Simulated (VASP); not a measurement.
# B2AsH2 (P4/mmm) in VASP: a series of runs, part 3 of 3

VASP 6.6.1.

**4. Relaxation of cell and atoms, PBE**

This run uses another cell than the first one, of 11.34 Å³/atom.

File INCAR:

```
SYSTEM = B2AsH2
ALGO = Normal
EDIFF = 1E-6
EDIFFG = -0.04
ENCUT = 600
GGA = PE
IBRION = 2
ISIF = 3
ISMEAR = 0
LASPH = .True.
LCHARG = .False.
LREAL = .False.
LWAVE = .False.
NELM = 60
NSW = 90
PREC = Accurate
SIGMA = 0.1
```

File KPOINTS:

```
k-points
0
Gamma
  6 6 4
  0 0 0
```

File POSCAR:

```
B2AsH2
1.0
    3.7066116600      0.0000000000      0.0000000000
    0.0000000000      3.7066116600      0.0000000000
    0.0000000000      0.0000000000      4.1272544500
B H As
2 2 1
Direct
    0.0000000000      0.0000000000      0.1499522300
    0.0000000000      0.0000000000      0.8500477700
    0.0000000000      0.5000000000      0.0000000000
    0.5000000000      0.0000000000      0.0000000000
    0.0000000000      0.0000000000      0.5000000000
```

The run is started by

```
$ cat potpaw_PBE.64/B/POTCAR potpaw_PBE.64/H/POTCAR potpaw_PBE.64/As/POTCAR > POTCAR
$ mpirun -np 1 vasp_std > vasp.out
```

Wall time 6.8 min (1 thread of Intel Xeon Platinum 8488C (Sapphire Rapids), shared host); peak memory 0.19 GiB.

It converged, with:

* Free energy: -19.6307 eV
* Relaxed volume: 10.48 Å³/atom
* Relaxed cell: a = 3.148 Å, b = 3.148 Å, c = 5.286 Å, α = 90.00°, β = 90.00°, γ = 90.00°
* Space group after relaxing (to 0.1 Å): P4/mmm (No. 123)
* Pressure after relaxing: -0.1 GPa
* Largest force after relaxing: 0.008 eV/Å
* Band gap on the k mesh: zero (an odd number of electrons rules out a gap without spin polarisation)

Forces on the atoms (eV/Å):
```
B    0.000  0.000  0.008
B    0.000  0.000 -0.008
H    0.000  0.000  0.000
H    0.000  0.000  0.000
As   0.000  0.000  0.000
```

Final structure:
```
B H As
1.0
     3.14803    0.00000    0.00000
     0.00000    3.14803    0.00000
     0.00000    0.00000    5.28641
B H As
2 2 1
Direct
  0.00000 0.00000 0.14130
  0.00000 0.00000 0.85870
  0.00000 0.50000 0.00000
  0.50000 0.00000 0.00000
  0.00000 0.00000 0.50000
```

Levels at points of the mesh, in eV from the Fermi level:
| k point | band 4 | band 5 | band 6 | band 7 | band 8 | band 9 | band 10 |
| --- | --- | --- | --- | --- | --- | --- | --- |
| (0.00, 0.00, 0.00) | -1.44 | -1.44 | -0.70 | 1.47 | 3.30 | 3.30 | 3.64 |
| (0.50, 0.00, 0.00) | -7.45 | -3.49 | -0.76 | -0.26 | 1.83 | 3.65 | 4.18 |
| (0.50, 0.50, 0.00) | -7.50 | -6.55 | -2.26 | -2.26 | 0.88 | 0.88 | 4.37 |
| (0.00, 0.00, 0.50) | -0.80 | -0.72 | -0.72 | -0.66 | 0.75 | 0.75 | 3.22 |
| (0.50, 0.00, 0.50) | -5.76 | -5.10 | -0.10 | 0.86 | 1.62 | 2.28 | 3.64 |
| (0.50, 0.50, 0.50) | -7.21 | -5.13 | -3.77 | -3.77 | 2.57 | 3.66 | 3.74 |

Caveat: the k points lie up to 0.33 Å⁻¹ apart in the final cell, too coarse for converged energies and pressures of a metal; a cell axis changed by over 15 % at a fixed basis, so the end point is rough; an odd number of electrons without spin polarisation forces a metal; a magnetic or distorted state may lie lower.

**5. Single point, PBE**

This run uses another cell than the first one, of 10.21 Å³/atom.

File INCAR:

```
SYSTEM = B2AsH2
PREC     = Accurate       ! precision mode
ENCUT    = 520            ! plane-wave cutoff, eV
EDIFF    = 1E-6           ! SCF threshold, eV
ISMEAR   = 0              ! smearing method
SIGMA    = 0.1            ! smearing width, eV
LREAL    = .False.        ! projectors in reciprocal space
LASPH    = .True.         ! aspherical terms in the spheres
NELM     = 60             ! most SCF steps
ALGO     = Normal         ! electronic algorithm
ISIF     = 2              ! what is computed and relaxed
LWAVE    = .False.        ! write WAVECAR
LCHARG   = .False.        ! write CHGCAR
GGA      = PE             ! functional
NBANDS   = 14             ! bands
```

File KPOINTS:

```
Automatic mesh
0
Gamma
  12 12 8
  0 0 0
```

File POSCAR:

```
B2AsH2
1.0
    3.0705198280      0.0000000000      0.0000000000
    0.0000000000      3.0705198280      0.0000000000
    0.0000000000      0.0000000000      5.4143120737
B H As
2 2 1
Direct
    0.0000000000      0.0000000000      0.1380141626
    0.0000000000      0.0000000000      0.8619858374
    0.0000000000      0.5000000000      0.0000000000
    0.5000000000      0.0000000000      0.0000000000
    0.0000000000      0.0000000000      0.5000000000
```

The run is started by

```
$ cat potpaw_PBE.64/B/POTCAR potpaw_PBE.64/H/POTCAR potpaw_PBE.64/As/POTCAR > POTCAR
$ mpirun -np 1 vasp_std > vasp.out
```

Wall time 57 s (1 thread of Intel Xeon Platinum 8488C (Sapphire Rapids), shared host); peak memory 0.23 GiB.

The run converged. Its results:

| Item | Value |
| --- | --- |
| Free energy | -19.7424 eV |
| Pressure | 0.2 GPa |
| Largest force | 0.033 eV/Å |
| Band gap on the k mesh | zero (an odd number of electrons rules out a gap without spin polarisation) |

Forces on the atoms (eV/Å):
```
B    0.000  0.000 -0.033
B    0.000  0.000  0.033
H    0.000  0.000  0.000
H    0.000  0.000  0.000
As   0.000  0.000  0.000
```

Stress tensor (GPa, compression positive):
```
-0.09  0.00  0.00
 0.00 -0.09  0.00
 0.00  0.00  0.64
```

Levels at points of the mesh, in eV from the Fermi level:
| k point | band 3 | band 4 | band 5 | band 6 | band 7 | band 8 | band 9 | band 10 | band 11 | band 12 |
| --- | --- | --- | --- | --- | --- | --- | --- | --- | --- | --- |
| (0.00, 0.00, 0.00) | -8.39 | -1.01 | -1.01 | -0.49 | 1.11 | 3.46 | 3.46 | 4.24 | 4.96 | 4.96 |
| (0.50, 0.00, 0.00) | -8.52 | -7.17 | -3.86 | -0.41 | -0.25 | 1.94 | 3.68 | 4.49 | 5.60 | 7.55 |
| (0.50, 0.50, 0.00) | -7.59 | -7.59 | -6.07 | -2.46 | -2.46 | 0.88 | 0.88 | 2.41 | 3.96 | 6.55 |
| (0.00, 0.00, 0.50) | -6.39 | -1.52 | -0.45 | -0.44 | -0.44 | 1.31 | 1.31 | 3.80 | 6.08 | 7.59 |
| (0.50, 0.00, 0.50) | -8.21 | -5.56 | -5.23 | 0.26 | 0.32 | 2.32 | 2.82 | 3.08 | 5.32 | 8.40 |
| (0.50, 0.50, 0.50) | -7.35 | -7.35 | -4.80 | -3.72 | -3.72 | 2.22 | 3.61 | 3.68 | 4.07 | 4.07 |

Caveat: an odd number of electrons without spin polarisation forces a metal; a magnetic or distorted state may lie lower.

**6. Relaxation of cell and atoms, PBE**

File INCAR:

```
PREC     = Accurate       # precision mode
ENCUT    = 600            # plane-wave cutoff, eV
EDIFF    = 1E-6           # SCF threshold, eV
ISMEAR   = 0              # smearing method
SIGMA    = 0.1            # smearing width, eV
LREAL    = F              # projectors in reciprocal space
LASPH    = T              # aspherical terms in the spheres
NELM     = 80             # most SCF steps
ALGO     = Normal         # electronic algorithm
ISIF     = 3              # what is computed and relaxed
LWAVE    = F              # write WAVECAR
LCHARG   = F              # write CHGCAR
GGA      = PE             # functional
IBRION   = 2              # ionic algorithm
NSW      = 100            # ionic steps
EDIFFG   = -0.01          # ionic threshold
```

File KPOINTS:

```
Automatic mesh
0
Gamma
  12 12 8
```

File POSCAR:

```
B2AsH2
1.0
    3.1453696259      0.0000000000      0.0000000000
    0.0000000000      3.1453696259      0.0000000000
    0.0000000000      0.0000000000      5.2793333177
B H As
2 2 1
Direct
    0.0000000000      0.0000000000      0.1415849702
    0.0000000000      0.0000000000      0.8584150298
    0.0000000000      0.5000000000      0.0000000000
    0.5000000000      0.0000000000      0.0000000000
    0.0000000000      0.0000000000      0.5000000000
```

Potentials or basis: VASP PAW PBE potentials, release 64 (B, H, As).

The run is started by

```
$ cat potpaw_PBE.64/B/POTCAR potpaw_PBE.64/H/POTCAR potpaw_PBE.64/As/POTCAR > POTCAR
$ mpirun -np 1 vasp_std > vasp.out
```

It took 25 min on 1 thread of Intel Xeon Platinum 8488C (Sapphire Rapids), shared host; peak memory 0.29 GiB.

It converged, with:

```
Free energy                           : -19.8187 eV
Relaxed volume                        : 9.20 Å³/atom
Relaxed cell                          : a = 2.764 Å, b = 2.764 Å, c = 6.023 Å, α = 90.00°, β = 90.00°, γ = 90.00°
Space group after relaxing (to 0.1 Å) : P4/mmm (No. 123)
Energy gained by relaxing             : 19.4 meV/atom
Ionic steps                           : 54
Pressure after relaxing               : 0.0 GPa
Band gap on the k mesh                : zero (an odd number of electrons rules out a gap without spin polarisation)
```

Stress tensor (GPa, compression positive):
```
 0.06  0.00  0.00
 0.00  0.06  0.00
 0.00  0.00 -0.09
```

The path:
| step | energy change (eV) | largest force (eV/Å) | pressure (GPa) | volume (Å³) |
| --- | --- | --- | --- | --- |
| 1 | 0.0000 | 0.3216 | 0.57 | 52.23 |
| 3 | -0.0076 | 0.3541 | 0.08 | 52.45 |
| 5 | -0.0145 | 0.0634 | -1.26 | 52.65 |
| 7 | -0.0164 | 0.0125 | -1.12 | 52.45 |
| 9 | -0.0198 | 0.2422 | -0.18 | 51.60 |
| 11 | -0.0209 | 0.0037 | 0.33 | 51.34 |
| 13 | -0.0225 | 0.0476 | 0.07 | 51.34 |
| 15 | -0.0241 | 0.0254 | -0.39 | 51.31 |
| 17 | -0.0245 | 0.0615 | -0.42 | 51.20 |
| 19 | -0.0255 | 0.0790 | 0.34 | 50.36 |
| 21 | -0.0265 | 0.2022 | 0.72 | 50.09 |
| 23 | -0.0266 | 0.2771 | 0.85 | 50.02 |
| 25 | -0.0269 | 0.3010 | 0.90 | 49.98 |
| 27 | -0.0283 | 0.4179 | 1.08 | 49.81 |
| 29 | -0.0303 | 0.5860 | 1.37 | 49.54 |
| 31 | -0.0422 | 0.5813 | 1.41 | 49.15 |
| 33 | -0.0311 | 1.4924 | 1.02 | 47.32 |
| 35 | -0.0540 | 1.0714 | 0.94 | 48.08 |
| 37 | -0.0626 | 0.9467 | -0.12 | 47.77 |
| 39 | -0.0846 | 0.1353 | -1.39 | 47.84 |
| 41 | -0.0861 | 0.0325 | -1.37 | 47.72 |
| 43 | -0.0901 | 0.0958 | 0.38 | 46.60 |
| 45 | -0.0913 | 0.0299 | -0.02 | 46.69 |
| 47 | -0.0941 | 0.1461 | -0.25 | 46.32 |
| 49 | -0.0951 | 0.1251 | 0.02 | 45.63 |
| 51 | -0.0966 | 0.0550 | 0.14 | 45.89 |
| 53 | -0.0968 | 0.0005 | 0.18 | 45.93 |
| 54 | -0.0968 | 0.0017 | 0.01 | 46.02 |

Final structure:
```cif
data_structure
_symmetry_space_group_name_H-M 'P 1'
_symmetry_Int_Tables_number 1
_cell_length_a 2.7643
_cell_length_b 2.7643
_cell_length_c 6.0231
_cell_angle_alpha 90.000
_cell_angle_beta 90.000
_cell_angle_gamma 90.000
_cell_volume 46.02
loop_
_atom_site_label
_atom_site_type_symbol
_atom_site_fract_x
_atom_site_fract_y
_atom_site_fract_z
_atom_site_occupancy
B1 B 0.00000 0.00000 0.13439 1
B2 B 0.00000 0.00000 0.86561 1
H1 H 0.00000 0.50000 0.00000 1
H2 H 0.50000 0.00000 0.00000 1
As1 As 0.00000 0.00000 0.50000 1
```

Levels at points of the mesh, in eV from the Fermi level:
```tsv
k point	band 3	band 4	band 5	band 6	band 7	band 8	band 9	band 10
(0.00, 0.00, 0.00)	-8.46	-0.89	0.45	0.82	0.82	1.96	4.84	4.84
(0.50, 0.00, 0.00)	-9.45	-6.07	-5.43	-1.46	1.01	2.00	5.76	6.75
(0.50, 0.50, 0.00)	-8.05	-7.45	-3.89	-3.17	-3.17	0.50	0.50	2.48
(0.00, 0.00, 0.50)	-6.65	-4.37	0.46	1.02	1.02	3.68	3.68	5.31
(0.50, 0.00, 0.50)	-9.32	-6.08	-4.78	-1.47	0.48	2.14	3.87	5.21
(0.50, 0.50, 0.50)	-7.97	-7.97	-3.74	-3.74	-3.13	1.59	2.12	2.12
```

Caveat: an odd number of electrons without spin polarisation forces a metal; a magnetic or distorted state may lie lower.

**7. Overview**

| task | cell | k mesh | cutoff (eV) | gap on the mesh (eV) | pressure (GPa) | relaxed volume (Å³/atom) | largest force (eV/Å) |
| --- | --- | --- | --- | --- | --- | --- | --- |
| single point | a = 3.145, b = 3.145, c = 5.279 Å, 5 atoms, atomic positions A | 6 × 6 × 4 | 520 | none | 0.3 | - | 0.08 |
| single point | a = 3.707, b = 3.707, c = 4.127 Å, 5 atoms, atomic positions B | 6 × 6 × 4 | 520 | none | 84.2 | - | 5.52 |
| relaxation of cell and atoms | relaxed from a = 3.707, b = 3.707, c = 4.127 Å, 5 atoms, atomic positions B | 6 × 6 × 4 | 600 | none | -0.1 | 10.48 | 0.01 |
| single point | a = 3.071, b = 3.071, c = 5.414 Å, 5 atoms, atomic positions C | 12 × 12 × 8 | 520 | none | 0.2 | - | 0.03 |
| relaxation of cell and atoms | relaxed from a = 3.145, b = 3.145, c = 5.279 Å, 5 atoms, atomic positions A | 12 × 12 × 8 | 600 | none | 0.0 | 9.20 | - |

Alike in all rows: level PBE; potentials or basis VASP PAW PBE potentials, release 64 (B, H, As); no spin polarisation; smearing gaussian 0.1 eV.

Caveats: some runs use coarse meshes; an odd number of electrons without spin polarisation forces a metal; a magnetic or distorted state may lie lower; a cell axis changed by over 15 % at a fixed basis, so the end point is rough (at least some runs).

Total energies depend on the potentials used, so only differences within one code and one set of settings carry meaning.
